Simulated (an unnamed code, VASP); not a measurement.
**One calculation of Cd, two programs**

The input POSCAR:

```
Cd
1.0
    2.9617840135      0.0000000000      0.0000000000
   -1.4808920068      2.5649801962      0.0000000000
    0.0000000000      0.0000000000      5.6810847146
Cd
2
Direct
    0.3333333333      0.6666666667      0.2500000000
    0.6666666667      0.3333333333      0.7500000000
```

The input INCAR.step1:

```
PREC     = Accurate       # precision mode
ENCUT    = 520            # plane-wave cutoff, eV
ISMEAR   = 0              # smearing method
SIGMA    = 0.1            # smearing width, eV
LREAL    = False          # projectors in reciprocal space
LASPH    = True           # aspherical terms in the spheres
NELM     = 80             # most SCF steps
NBANDS   = 19             # bands
GGA      = PE             # functional
ALGO     = Normal         # electronic algorithm
EDIFF    = 1E-4           # SCF threshold, eV
LWAVE    = True           # write WAVECAR
LCHARG   = False          # write CHGCAR
```

INCAR.step2

```
PREC     = Accurate       # precision mode
ENCUT    = 520            # plane-wave cutoff, eV
EDIFF    = 1E-6           # SCF threshold, eV
ISMEAR   = 0              # smearing method
SIGMA    = 0.1            # smearing width, eV
LREAL    = False          # projectors in reciprocal space
LASPH    = True           # aspherical terms in the spheres
NELM     = 80             # most SCF steps
ALGO     = Normal         # electronic algorithm
ISIF     = 2              # what is computed and relaxed
LWAVE    = False          # write WAVECAR
LCHARG   = False          # write CHGCAR
METAGGA  = R2SCAN         # meta-GGA
LMIXTAU  = True         
NBANDS   = 19             # bands
ISTART   = 1
```

The input KPOINTS:

```
Automatic mesh
0
Gamma
  24 24 10
```

Input for the unnamed code:

```yaml
crystal:
  lattice:
    - [2.9617840135, 0.0, 0.0]
    - [-1.4808920068, 2.5649801962, 0.0]
    - [0.0, 0.0, 5.6810847146]
  atoms:
    - { symbol: Cd, position: [0.3333333333, 0.6666666667, 0.25] }
    - { symbol: Cd, position: [0.6666666667, 0.3333333333, 0.75] }
basis:
  ecutwfc: 500
kpoints:
  mp_grid: { grid: [24, 24, 10] }
hamiltonian:
  xc: r2scan
scf:
  occupations: { method: gaussian, width: 0.1 }
output:
  forces: true
  stress: true
  eigenvalues: true
```

Change from the starting cell: strain along c alone, the other axes held, atoms relaxed: -2.0 %.

Alike in both runs: task single point; functional r2SCAN; k mesh 24 × 24 × 10; occupations gaussian, width 0.1 eV; no spin polarisation.

|  | VASP | unnamed code |
| --- | --- | --- |
| version | VASP 6.6.1 | unnamed code |
| potentials or method | VASP PAW PBE potentials, release 64 (Cd) | scalar-relativistic, plane waves, PAW |
| plane-wave cutoff (eV) | 520 | 500 |
| valence electrons in the cell | 24 | 40 |

```tsv
	VASP	unnamed code	unnamed code less VASP
gap on the k mesh at the Fermi level (eV)	none	none	-
pressure (GPa)	1.2	0.8	-0.38
traceless stress, the component that is largest in VASP (GPa)	-0.08	0.08	+0.159
```

VASP's potentials were made for PBE, not for r2SCAN. A gap of «none» marks a metal or a gap that the smearing closes. With one functional, cell and mesh, what is left measures potentials, basis and numerics. VASP's potentials hold 24 valence electrons a cell and the unnamed code's 40, so a difference there can come from the potentials and not from the codes.

How long it took:

- unnamed code: 34 s of wall time on 1 thread of an Arm Neoverse V2, started by `dft run input.yaml --threads 1 --pin off --max-ram 2560MiB --backend cpu --events-out ev --progress --plain --runs-dir out`.

Each time is that of a single run on a shared host, so it is rough. A time includes anything else that the run computed. The unnamed code was a development build.
